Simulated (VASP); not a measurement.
# Mo4HCS8 in VASP: single point with PBE

Aim: the single point of Mo4HCS8 with PBE.

Everything below comes from runs of VASP 6.6.1. Logs are shortened: lines on timing, memory, paths and dates and some standing lists are left out, and cuts for length are marked.

## (1) The cell of the first run

The cell holds a slab with vacuum, 14 atoms: a = 6.360 Å, b = 6.360 Å, c = 14.150 Å, α = 90.00°, β = 90.00°, γ = 120.00°.

## (2) Single point, PBE, collinear spin, zero start

INCAR reads:

```
ALGO = Normal
EDIFF = 1E-6
ENCUT = 520
GGA = PE
GGA_COMPAT = False
ISIF = 2
ISMEAR = -1
ISPIN = 2
LASPH = True
LCHARG = False
LMAXMIX = 4
LORBIT = 11
LREAL = False
LWAVE = False
MAGMOM = 0 0 0 0 0 0 0 0 0 0 0 0 0 0
NBANDS = 72
NELM = 200
NELMDL = -8
PREC = Accurate
SIGMA = 0.05
```

KPOINTS reads:

```
k-points
0
Gamma
  2 2 1
```

POSCAR reads:

```
Mo4HCS8
1.0
    6.3600000000      0.0000000000      0.0000000000
   -3.1800000000      5.5079220000      0.0000000000
    0.0000000000      0.0000000000     14.1500000000
Mo S C H
4 8 1 1
Direct
    0.0014263592      0.0068130958      0.1879990106
    0.0083197093      0.5042199218      0.1824299647
    0.4970601510      0.0062542643      0.1772104594
    0.4988218073      0.5077826084      0.1808404947
    0.3685987647      0.2022189130      0.3026083392
    0.3240928824      0.1689885950      0.0733739223
    0.3431411604      0.6841798050      0.2908332862
    0.3342901665      0.6706708991      0.0689239576
    0.8626306121      0.1928888971      0.3045761131
    0.8359252043      0.1667283959      0.0742182332
    0.8303417932      0.6614178632      0.2901122968
    0.8394572232      0.6750436916      0.0723510247
    0.1011188797      0.1613692060      0.3544980919
    0.0327569211      0.0194125843      0.4086939223
```

Potentials or basis: VASP PAW PBE potentials, release 64 (Mo_sv, S, C, H).

The run is started by

```
$ cat potpaw_PBE.64/Mo_sv/POTCAR potpaw_PBE.64/S/POTCAR potpaw_PBE.64/C/POTCAR potpaw_PBE.64/H/POTCAR > POTCAR
$ mpirun -np 1 vasp_std > vasp.out
```

OUTCAR:

```text
EDIFF = 1E-6
   ENCUT = 520
   GGA = PE
   ISIF = 2
   ISMEAR = -1
   ISPIN = 2
   LASPH = True
   LORBIT = 11
   LREAL = False
   NELM = 200
   NELMDL = -8
   PREC = Accurate

 ion  position               nearest neighbor table
   1  0.001  0.007  0.188-  11 2.39   6 2.41  10 2.41   9 2.44  12 2.45  13 2.51   5 2.59   2 3.14
                             3 3.16   4 3.18   4 3.19   3 3.21   2 3.22
   2  0.008  0.504  0.182-  11 2.39   7 2.40  10 2.41   8 2.41  12 2.43   9 2.44   4 3.11   1 3.14
                             3 3.15   3 3.21   1 3.22   4 3.25
   3  0.497  0.006  0.177-   6 2.36  10 2.37   7 2.39   8 2.40   5 2.53   9 2.70   2 3.15   1 3.16
                             4 3.18   4 3.18   1 3.21   2 3.21
   4  0.499  0.508  0.181-  11 2.39   8 2.40   7 2.40   6 2.41   5 2.41  12 2.42   2 3.11   3 3.18
                             1 3.18   3 3.18   1 3.19   2 3.25
   5  0.369  0.202  0.303-  13 1.75   4 2.41   3 2.53   1 2.59
   6  0.324  0.169  0.073-   3 2.36   1 2.41   4 2.41
   7  0.343  0.684  0.291-   3 2.39   2 2.40   4 2.40
   8  0.334  0.671  0.069-   4 2.40   3 2.40   2 2.41
   9  0.863  0.193  0.305-  13 1.77   2 2.44   1 2.44   3 2.70
  10  0.836  0.167  0.074-   3 2.37   2 2.41   1 2.41
  11  0.830  0.661  0.290-   1 2.39   4 2.39   2 2.39
  12  0.839  0.675  0.072-   4 2.42   2 2.43   1 2.45
  13  0.101  0.161  0.354-  14 1.10   5 1.75   9 1.77   1 2.51
  14  0.033  0.019  0.409-  13 1.10

  LATTYP: Found a hexagonal cell.
 ALAT       =     6.3600000000
 C/A-ratio  =     2.2248427673

  Lattice vectors:

 A1 = (   6.3600000000,   0.0000000000,   0.0000000000)
 A2 = (  -3.1800000000,   5.5079220000,   0.0000000000)
 A3 = (   0.0000000000,   0.0000000000,  14.1500000000)

Analysis of symmetry for initial positions (statically):
=====================================================================
 Subroutine PRICEL returns:
 Original cell was already a primitive cell.

 Routine SETGRP: Setting up the symmetry group for a
 hexagonal supercell.

 Subroutine GETGRP returns: Found  1 space group operations
 (whereof  1 operations were pure point group operations)
 out of a pool of 24 trial point group operations.

The static configuration has the point symmetry C_1 .

Analysis of symmetry for dynamics (positions and initial velocities):
=====================================================================
 Subroutine PRICEL returns:
 Original cell was already a primitive cell.

 Routine SETGRP: Setting up the symmetry group for a
 hexagonal supercell.

 Subroutine GETGRP returns: Found  1 space group operations
 (whereof  1 operations were pure point group operations)
 out of a pool of 24 trial point group operations.

The dynamic configuration has the point symmetry C_1 .

Analysis of structural, dynamic, and magnetic symmetry:
=====================================================================
 Subroutine PRICEL returns:
 Original cell was already a primitive cell.

 Routine SETGRP: Setting up the symmetry group for a
 hexagonal supercell.

 Subroutine GETGRP returns: Found  1 space group operations
 (whereof  1 operations were pure point group operations)
 out of a pool of 24 trial point group operations.

The overall configuration has the point symmetry C_1 .

 Subroutine INISYM returns: Found  1 space group operations
 (whereof  1 operations are pure point group operations),
 and found     1 'primitive' translations

----------------------------------------------------------------------------------------

                                     Primitive cell

  volume of cell :     495.6799

  direct lattice vectors                    reciprocal lattice vectors
     6.360000000  0.000000000  0.000000000     0.157232704  0.090778337  0.000000000
    -3.180000000  5.507922000  0.000000000     0.000000000  0.181556674  0.000000000
     0.000000000  0.000000000 14.150000000     0.000000000  0.000000000  0.070671378

  length of vectors
     6.360000000  6.360000374 14.150000000     0.181556685  0.181556674  0.070671378

  position of ions in fractional coordinates (direct lattice)
     0.001426359  0.006813096  0.187999011
     0.008319709  0.504219922  0.182429965
     0.497060151  0.006254264  0.177210459
     0.498821807  0.507782608  0.180840495
     0.368598765  0.202218913  0.302608339
[... 83 lines left out ...]
   ISIF   =      2    stress and relaxation
   ISYM   =      2    0-nonsym 1-usesym 2-fastsym
   POTIM  = 0.5000    time-step for ionic-motion
   TEBEG  =    0.0;   TEEND  =   0.0 temperature during run
   PSTRESS=    0.0 pullay stress
   NELECT =     109.0000    total number of electrons
   NUPDOWN=      -1.0000    fix difference up-down
   EMIN   =  10.00;   EMAX   =-10.00  energy-range for DOS
   EFERMI =   0.00;   METHOD = LEGACY
   ISMEAR =    -1;   SIGMA  =   0.05  broadening in eV -4-tet -1-fermi 0-gaus
   EFERMI_NEDOS =   21; number of points for ismear=-14 and -15
   IALGO  =     38    algorithm
   IMIX   =      4    mixing-type and parameters
     AMIX     =   0.40;   BMIX     =  1.00
     AMIX_MAG =   1.60;   BMIX_MAG =  1.00
  volume/ion in A,a.u.               =      35.41       238.93
  Fermi-wavevector in a.u.,A,eV,Ry     =   0.988136  1.867306 13.284892  0.976412
  Thomas-Fermi vector in A             =   2.119640
   LORBIT       =     11    0 simple, 1 ext, 2 COOP (PROOUT), +10 PAW based schemes
   GGA     = PE    functional components
   LHFCALC =     F    Hartree Fock is set to
   AEXX    =    0.0000 exact exchange contribution
   IVDW    =     0    specifies the selected vdW correction
   LEPSILON=     F    determine dielectric tensor
   LRPA    =     F    only Hartree local field effects (RPA)
 spin polarized calculation
  energy-cutoff  :      520.00
  volume of cell :      495.68
 maximum number of plane-waves:     13368
 NGX is ok and might be reduce to    48
   NGX = 23   NGY = 23   NGZ = 53

 number of electron     109.0000003 magnetization       0.0000038

 number of electron     109.0000003 magnetization      -0.0000000

 Free energy of the ion-electron system (eV)
  ---------------------------------------------------
  ext. energy  EPLUGINS =         0.00000000
  ---------------------------------------------------
  free energy    TOTEN  =       -95.75544316 eV

  energy without entropy =      -95.72894682  energy(sigma->0) =      -95.74219499

 E-fermi :   1.3818     XC(G=0):  -5.6095

 val. band max:        1.3064510131   @ k =   0.0000   0.0000   0.0000
 cond. band min:       1.4749545802   @ k =   0.5000  -0.0000   0.0000
 fundamental gap:      0.1685035670
 Fermi energy:         1.3817904741

 spin component 1

 k-point     1 :       0.0000    0.0000    0.0000
  band No.  band energies     occupation
      1     -60.8604      1.00000
      2     -60.7697      1.00000
      3     -60.7365      1.00000
      4     -60.2975      1.00000
      5     -35.1430      1.00000
      6     -35.0927      1.00000
[... 265 lines left out ...]
     65       3.1970      0.00000
     66       3.4396      0.00000
 Fermi energy:         1.3817904741

 spin component 2

 k-point     1 :       0.0000    0.0000    0.0000
  band No.  band energies     occupation
      1     -60.8604      1.00000
      2     -60.7697      1.00000
      3     -60.7365      1.00000
      4     -60.2975      1.00000
      5     -35.1430      1.00000
      6     -35.0927      1.00000
[... 265 lines left out ...]
     65       3.1970      0.00000
     66       3.4396      0.00000
 [bands above 66 left out]

------------------------ aborting loop because EDIFF is reached ----------------------------------------

  FORCE on cell =-STRESS in cart. coord.  units (eV):
  Direction    XX          YY          ZZ          XY          YZ          ZX
  --------------------------------------------------------------------------------------
  -------------------------------------------------------------------------------------
  Total        3.0625499      3.8727348     -0.2119010      0.4700230      0.0344348     -0.0789122
  in kB        9.8990250     12.5177712     -0.6849239      1.5192468      0.1113029     -0.2550664
  external PRESSURE =       7.2439574 kB  Pullay stress =       0.0000000 kB

 VOLUME and BASIS-vectors are now :
 -----------------------------------------------------------------------------
  energy-cutoff  :      520.00
  volume of cell :      495.68
      direct lattice vectors                 reciprocal lattice vectors
     6.360000000  0.000000000  0.000000000     0.157232704  0.090778337  0.000000000
    -3.180000000  5.507922000  0.000000000     0.000000000  0.181556674  0.000000000
     0.000000000  0.000000000 14.150000000     0.000000000  0.000000000  0.070671378

 POSITION                                       TOTAL-FORCE (eV/Angst)
 -----------------------------------------------------------------------------------
     -0.01259      0.03753      2.66019         0.002344      0.000260     -0.006011
     -1.55051      2.77720      2.58138         0.001332      0.004739     -0.007658
      3.14141      0.03445      2.50753         0.004862     -0.014684     -0.021531
      1.55776      2.79683      2.55889         0.002475      0.005835     -0.008816
      1.70123      1.11381      4.28191        -0.077859     -0.005928      0.034574
      1.52385      0.93078      1.03824         0.001452     -0.002023      0.010567
      0.00669      3.76841      4.11529         0.001238     -0.004609     -0.011128
     -0.00665      3.69400      0.97527         0.001223     -0.002635      0.009381
      4.87294      1.06242      4.30975         0.077675     -0.001642      0.035280
      4.78629      0.91833      1.05019         0.005002     -0.002121      0.012059
      3.17766      3.64304      4.10509         0.002303      0.001689     -0.010045
      3.19231      3.71809      1.02377         0.001958     -0.000054      0.010858
      0.12996      0.88881      5.01615        -0.006786      0.036343     -0.066741
      0.14660      0.10692      5.78302        -0.017221     -0.015169      0.019212
 -----------------------------------------------------------------------------------
    total drift:                                0.000052     -0.000577      0.000843

  FREE ENERGIE OF THE ION-ELECTRON SYSTEM (eV)
  ---------------------------------------------------
  free  energy   TOTEN  =       -95.7554431589 eV

  energy  without entropy=      -95.7289468242  energy(sigma->0) =      -95.74219499

 total charge

# of ion       s       p       d       tot
------------------------------------------
    1        2.271   6.198   3.948  12.417
    2        2.287   6.214   3.946  12.447
    3        2.275   6.185   4.008  12.469
    4        2.289   6.219   3.957  12.465
    5        1.349   2.332   0.000   3.681
    6        1.362   2.341   0.000   3.703
    7        1.363   2.349   0.000   3.712
    8        1.364   2.331   0.000   3.695
    9        1.359   2.314   0.000   3.673
   10        1.363   2.340   0.000   3.702
   11        1.362   2.369   0.000   3.732
   12        1.363   2.330   0.000   3.693
   13        0.872   1.580   0.000   2.452
   14        0.628   0.049   0.000   0.677
--------------------------------------------------
tot         21.507  45.150  15.860  82.517

 magnetization (x)

# of ion       s       p       d       tot
------------------------------------------
    1       -0.000  -0.000  -0.000  -0.000
    2       -0.000   0.000  -0.000  -0.000
    3        0.000   0.000   0.000   0.000
    4        0.000   0.000   0.000   0.000
    5        0.000   0.000   0.000   0.000
    6        0.000  -0.000   0.000  -0.000
    7        0.000   0.000   0.000   0.000
    8        0.000  -0.000   0.000  -0.000
    9        0.000   0.000   0.000   0.000
   10        0.000  -0.000   0.000  -0.000
   11        0.000   0.000   0.000   0.000
   12        0.000  -0.000   0.000  -0.000
   13       -0.000   0.000   0.000  -0.000
   14       -0.000   0.000   0.000  -0.000
--------------------------------------------------
tot          0.000   0.000   0.000   0.000
```

Wall time 23 min (1 thread of Intel Xeon 8259CL, shared host); peak memory 0.85 GiB.

Results:

| Item | Value |
| --- | --- |
| Free energy | -95.7554 eV |
| Largest force | 0.085 eV/Å |
| Net moment | 0.00 μB per cell |
| Valence electrons inside the program's atomic spheres | Mo 12.42, 12.45, 12.47, 12.46; S 3.68, 3.70, 3.71, 3.69, 3.67, 3.73 (each value once); C 2.45; H 0.68 |

Forces on the atoms (eV/Å):
```
Mo   0.002  0.000 -0.006
Mo   0.001  0.005 -0.008
Mo   0.005 -0.015 -0.022
Mo   0.002  0.006 -0.009
S   -0.078 -0.006  0.035
S    0.001 -0.002  0.011
S    0.001 -0.005 -0.011
S    0.001 -0.003  0.009
S    0.078 -0.002  0.035
S    0.005 -0.002  0.012
S    0.002  0.002 -0.010
S    0.002  0.000  0.011
C   -0.007  0.036 -0.067
H   -0.017 -0.015  0.019
```

Caveat: the k points lie up to 0.57 Å⁻¹ apart.
